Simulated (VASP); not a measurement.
# TaS2 in VASP: single point with PBEsol+D3(BJ)

Aim: the single point of TaS2 with PBEsol+D3(BJ).

All numbers are computed with VASP 6.6.1; they aren't measurements. Logs are shortened: lines on timing, memory, paths and dates and some standing lists are left out, and cuts for length are marked.

### Step 1. The cell of the first run

The cell holds a slab with vacuum, 3 atoms: a = 3.225 Å, b = 3.225 Å, c = 24.520 Å, α = 90.00°, β = 90.00°, γ = 120.00°.

### Step 2. Single point, PBEsol+D3(BJ)

INCAR reads:

```
  PREC = Accurate
  ENCUT = 400
  EDIFF = 1E-6
  ISMEAR = 0
  SIGMA = 0.04
  LREAL = F
  LASPH = T
  NELM = 120
  ALGO = Normal
  ISIF = 2
  LWAVE = F
  LCHARG = F
  LDIPOL = T
  IDIPOL = 3
  DIPOL = 0.5 0.5 0.381
  GGA = PS
  IVDW = 12
  NBANDS = 18
  GGA_COMPAT = F
  NELMDL = -8
```

KPOINTS reads:

```
regular mesh
0
Gamma
  12 12 1
```

POSCAR reads:

```
TaS2
1.0
    3.2249216619      0.0000000000      0.0000000000
   -1.6124608309      2.7928640844      0.0000000000
    0.0000000000      0.0000000000     24.5200000000
S Ta
2 1
Direct
    0.6666666667      0.3333333333      0.3164883717
    0.6666666667      0.3333333333      0.4451907439
    0.3333333333      0.6666666667      0.3809833021
```

Potentials or basis: VASP PAW PBE potentials, release 64 (S, Ta_pv).

Run with:

```sh
> cat potpaw_PBE.64/S/POTCAR potpaw_PBE.64/Ta_pv/POTCAR > POTCAR
> mpirun -np 1 vasp_std > vasp.out
```

OUTCAR:

```text
PREC = Accurate
   ENCUT = 400
   EDIFF = 1E-6
   ISMEAR = 0
   LREAL = F
   LASPH = T
   NELM = 120
   ISIF = 2
   GGA = PS
   IVDW = 12
   NELMDL = -8
 IVDW          = 12

 ion  position               nearest neighbor table
   1  0.667  0.333  0.316-   3 2.44   3 2.44   3 2.44
   2  0.667  0.333  0.445-   3 2.44   3 2.44   3 2.44
   3  0.333  0.667  0.381-   2 2.44   2 2.44   2 2.44   1 2.44   1 2.44   1 2.44

  LATTYP: Found a hexagonal cell.
 ALAT       =     3.2249216619
 C/A-ratio  =     7.6032854657

  Lattice vectors:

 A1 = (   3.2249216619,   0.0000000000,   0.0000000000)
 A2 = (  -1.6124608309,   2.7928640844,   0.0000000000)
 A3 = (   0.0000000000,   0.0000000000,  24.5200000000)

Analysis of symmetry for initial positions (statically):
=====================================================================
 Subroutine PRICEL returns:
 Original cell was already a primitive cell.

 Routine SETGRP: Setting up the symmetry group for a
 hexagonal supercell.

 Subroutine GETGRP returns: Found  6 space group operations
 (whereof  6 operations were pure point group operations)
 out of a pool of 24 trial point group operations.

The static configuration has the point symmetry C_3v.

Analysis of symmetry for dynamics (positions and initial velocities):
=====================================================================
 Subroutine PRICEL returns:
 Original cell was already a primitive cell.

 Routine SETGRP: Setting up the symmetry group for a
 hexagonal supercell.

 Subroutine GETGRP returns: Found  6 space group operations
 (whereof  6 operations were pure point group operations)
 out of a pool of 24 trial point group operations.

The dynamic configuration has the point symmetry C_3v.

 Subroutine INISYM returns: Found  6 space group operations
 (whereof  6 operations are pure point group operations),
 and found     1 'primitive' translations

----------------------------------------------------------------------------------------

                                     Primitive cell

  volume of cell :     220.8459

  direct lattice vectors                    reciprocal lattice vectors
     3.224921662  0.000000000  0.000000000     0.310085052  0.179027688  0.000000000
    -1.612460831  2.792864084  0.000000000     0.000000000  0.358055376  0.000000000
     0.000000000  0.000000000 24.520000000     0.000000000  0.000000000  0.040783034

  length of vectors
     3.224921662  3.224921662 24.520000000     0.358055376  0.358055376  0.040783034

  position of ions in fractional coordinates (direct lattice)
     0.666666667  0.333333333  0.316488372
     0.666666667  0.333333333  0.445190744
     0.333333333  0.666666667  0.380983302

  ion indices of the primitive-cell ions
   primitive index   ion index
                 1           1
                 2           2
                 3           3

----------------------------------------------------------------------------------------

 KPOINTS: regular mesh

Automatic generation of k-mesh.
 Grid dimensions read from file:
 generate k-points for:   12   12    1

 Generating k-lattice:

  Cartesian coordinates                     Fractional coordinates (reciprocal lattice)
     0.025840421  0.014918974  0.000000000     0.083333333  0.000000000  0.000000000
     0.000000000  0.029837948  0.000000000     0.000000000  0.083333333  0.000000000
     0.000000000  0.000000000  0.040783034     0.000000000  0.000000000  1.000000000

  Length of vectors
     0.029837948  0.029837948  0.040783034

  Shift w.r.t. Gamma in fractional coordinates (k-lattice)
     0.000000000  0.000000000  0.000000000

 Subroutine IBZKPT returns following result:
 ===========================================

 Found     19 irreducible k-points:

 Following reciprocal coordinates:
            Coordinates               Weight
  0.000000  0.000000  0.000000      1.000000
  0.083333 -0.000000  0.000000      6.000000
  0.166667  0.000000  0.000000      6.000000
  0.250000  0.000000  0.000000      6.000000
  0.333333  0.000000  0.000000      6.000000
  0.416667 -0.000000  0.000000      6.000000
[... 11 lines left out ...]
  0.333333  0.250000  0.000000     12.000000
  0.333333  0.333333  0.000000      2.000000
   k-points           NKPTS =     19   k-points in BZ     NKDIM =     19   number of bands    NBANDS=     18
   number of dos      NEDOS =    301   number of ions     NIONS =      3
   total plane-waves  NPLWV =  92160
   dimension x,y,z NGX =    24 NGY =   24 NGZ =  160
   dimension x,y,z NGXF=    48 NGYF=   48 NGZF=  320
   ions per type =               2   1
   NGX,Y,Z   is equivalent  to a cutoff of  12.37, 12.37, 10.85 a.u.
   NGXF,Y,Z  is equivalent  to a cutoff of  24.74, 24.74, 21.70 a.u.
 SYSTEM =  unknown system
   PREC   = accura    normal or accurate (medium, high low for compatibility)
   ISTART =      0    job   : 0-new  1-cont  2-samecut
   ICHARG =      2    charge: 1-file 2-atom 10-const
   ISPIN  =      1    spin polarized calculation?
   LNONCOLLINEAR =      F non collinear calculations
   LSORBIT =      F    spin-orbit coupling
   LASPH  =      T    aspherical Exc in radial PAW
   ENCUT  =  400.0 eV  29.40 Ry    5.42 a.u.   5.26  5.26 39.99*2*pi/ulx,y,z
   NELM   =    120;   NELMIN=  2; NELMDL= -8     # of ELM steps
   EDIFF  = 0.1E-05   stopping-criterion for ELM
   LREAL  =      F    real-space projection
   EDIFFG = 0.1E-04   stopping-criterion for IOM
   NSW    =      0    number of steps for IOM
   IBRION =     -1    ionic relax: 0-MD 1-quasi-New 2-CG
   NFREE  =      0    steps in history (QN), initial steepest desc. (CG)
   ISIF   =      2    stress and relaxation
   ISYM   =      2    0-nonsym 1-usesym 2-fastsym
   POTIM  = 0.5000    time-step for ionic-motion
   TEBEG  =    0.0;   TEEND  =   0.0 temperature during run
   PSTRESS=    0.0 pullay stress
   NELECT =      23.0000    total number of electrons
   NUPDOWN=      -1.0000    fix difference up-down
   EMIN   =  10.00;   EMAX   =-10.00  energy-range for DOS
   EFERMI =   0.00;   METHOD = LEGACY
   ISMEAR =     0;   SIGMA  =   0.04  broadening in eV -4-tet -1-fermi 0-gaus
   EFERMI_NEDOS =   21; number of points for ismear=-14 and -15
   IALGO  =     38    algorithm
   IMIX   =      4    mixing-type and parameters
     AMIX     =   0.40;   BMIX     =  1.00
     AMIX_MAG =   1.60;   BMIX_MAG =  1.00
  volume/ion in A,a.u.               =      73.62       496.78
  Fermi-wavevector in a.u.,A,eV,Ry     =   0.770231  1.455525  8.071734  0.593256
  Thomas-Fermi vector in A             =   1.871390
   LORBIT       =      0    0 simple, 1 ext, 2 COOP (PROOUT), +10 PAW based schemes
   GGA     = PS    functional components
   LHFCALC =     F    Hartree Fock is set to
   AEXX    =    0.0000 exact exchange contribution
   IVDW    =    12    specifies the selected vdW correction
   LEPSILON=     F    determine dielectric tensor
   LRPA    =     F    only Hartree local field effects (RPA)
 non-spin polarized calculation
 Gauss-broadening in eV      SIGMA  =   0.04
  energy-cutoff  :      400.00
  volume of cell :      220.85
 maximum number of plane-waves:      4032
 NGX is ok and might be reduce to    24
   NGX = 11   NGY = 11   NGZ = 79

 dipolmoment           0.000000      0.000000      0.000263 electrons x Angstroem

 number of electron      23.0000006 magnetization

 dipolmoment           0.000000      0.000000     -0.000846 electrons x Angstroem

 Free energy of the ion-electron system (eV)
  ---------------------------------------------------
  ext. energy  EPLUGINS =         0.00000000
  ---------------------------------------------------
  free energy    TOTEN  =       -24.54542177 eV

  energy without entropy =      -24.54333880  energy(sigma->0) =      -24.54438029

 E-fermi :  -3.2018     XC(G=0):  -3.1007

 val. band max:       -3.2304748749   @ k =   0.1667   0.1667   0.0000
 cond. band min:      -3.0601272227   @ k =   0.3333   0.1667   0.0000
 fundamental gap:      0.1703476522
 Fermi energy:        -3.2017695453

 k-point     1 :       0.0000    0.0000    0.0000
  band No.  band energies     occupation
      1     -37.4109      2.00000
      2     -37.2127      2.00000
      3     -37.2127      2.00000
      4     -17.4107      2.00000
      5     -15.7791      2.00000
      6      -9.0364      2.00000
[... 10 lines left out ...]
     17       1.9782      0.00000
     18       2.4927      0.00000

 k-point     2 :       0.0833   -0.0000    0.0000
  band No.  band energies     occupation
      1     -37.4052      2.00000
      2     -37.2424      2.00000
      3     -37.2194      2.00000
      4     -17.2970      2.00000
      5     -15.7430      2.00000
      6      -8.8995      2.00000
[... 10 lines left out ...]
     17       2.3771      0.00000
     18       2.6305      0.00000

 k-point     3 :       0.1667    0.0000    0.0000
  band No.  band energies     occupation
      1     -37.3897      2.00000
      2     -37.3225      2.00000
      3     -37.2376      2.00000
      4     -16.9749      2.00000
      5     -15.6407      2.00000
      6      -8.5292      2.00000
[... 10 lines left out ...]
     17       2.9256      0.00000
     18       3.0243      0.00000

 k-point     4 :       0.2500    0.0000    0.0000
  band No.  band energies     occupation
      1     -37.4300      2.00000
      2     -37.3684      2.00000
      3     -37.2624      2.00000
      4     -16.5008      2.00000
      5     -15.4910      2.00000
      6      -8.1419      2.00000
[... 270 lines left out ...]
      4     -15.3774      2.00000
      5     -15.1206      2.00000
      6      -8.3468      2.00000
[... 10 lines left out ...]
     17       4.2071      0.00000
     18       5.1726      0.00000

 k-point    18 :       0.3333    0.2500    0.0000
  band No.  band energies     occupation
      1     -37.5658      2.00000
      2     -37.4358      2.00000
      3     -37.3179      2.00000
      4     -15.1368      2.00000
      5     -15.0351      2.00000
      6      -8.3155      2.00000
[... 10 lines left out ...]
     17       3.7365      0.00000
     18       5.0466      0.00000

 k-point    19 :       0.3333    0.3333    0.0000
  band No.  band energies     occupation
      1     -37.5333      2.00000
      2     -37.4862      2.00000
      3     -37.3150      2.00000
      4     -15.0506      2.00000
      5     -14.9971      2.00000
      6      -8.3793      2.00000
[... 10 lines left out ...]
     17       3.9957      0.00000
     18       4.4770      0.00000

------------------------ aborting loop because EDIFF is reached ----------------------------------------

 vacuum level on the upper side and lower side of the slab       (xc-potential included)        -0.017        -0.000

 Edisp (eV)   -0.73787

 E8    (eV) :    -0.5023

  FORCE on cell =-STRESS in cart. coord.  units (eV):
  Direction    XX          YY          ZZ          XY          YZ          ZX
  --------------------------------------------------------------------------------------
  -------------------------------------------------------------------------------------
  Total       1.57221     1.57221     0.08064     0.00000     0.00000     0.00000
  in kB      11.40595    11.40595     0.58501     0.00000     0.00000     0.00000
  external pressure =        7.80 kB  Pullay stress =        0.00 kB

 VOLUME and BASIS-vectors are now :
 -----------------------------------------------------------------------------
  energy-cutoff  :      400.00
  volume of cell :      220.85
      direct lattice vectors                 reciprocal lattice vectors
     3.224921662  0.000000000  0.000000000     0.310085052  0.179027688  0.000000000
    -1.612460831  2.792864084  0.000000000     0.000000000  0.358055376  0.000000000
     0.000000000  0.000000000 24.520000000     0.000000000  0.000000000  0.040783034

 POSITION                                       TOTAL-FORCE (eV/Angst)
 -----------------------------------------------------------------------------------
      1.61246      0.93095      7.76029        -0.000000      0.000000      0.011480
      1.61246      0.93095     10.91608        -0.000000     -0.000000      0.079739
     -0.00000      1.86191      9.34171         0.000000     -0.000000     -0.091219
 -----------------------------------------------------------------------------------
    total drift:                               -0.000000      0.000000     -0.000274

  FREE ENERGIE OF THE ION-ELECTRON SYSTEM (eV)
  ---------------------------------------------------
  free  energy   TOTEN  =       -25.2832955417 eV

  energy  without entropy=      -25.2812125698  energy(sigma->0) =      -25.28225406

 vacuum level on the upper side and lower side of the slab         2.705         2.723
```

Wall time 2.7 min (1 thread of Intel Xeon (Emerald Rapids), shared host); peak memory 0.29 GiB.

What came out:

| Item | Value |
| --- | --- |
| Free energy | -25.2833 eV |
| Largest force | 0.091 eV/Å |
| Band gap on the k mesh | zero (an odd number of electrons rules out a gap without spin polarisation) |
| Dispersion energy per atom | -0.246 eV |

Forces in eV/Å, atoms in the order of the input:
```
S    0.000  0.000  0.011
S    0.000  0.000  0.080
Ta   0.000  0.000 -0.091
```

Caveat: the PAW data sets were made with another functional, which shifts forces and pressure a little; spin-orbit coupling is left out, which moves the levels of the heavy elements; an odd number of electrons without spin polarisation forces a metal; a magnetic or distorted state may lie lower.

The gap in the log of VASP goes by the Fermi energy; the results here count the filled bands.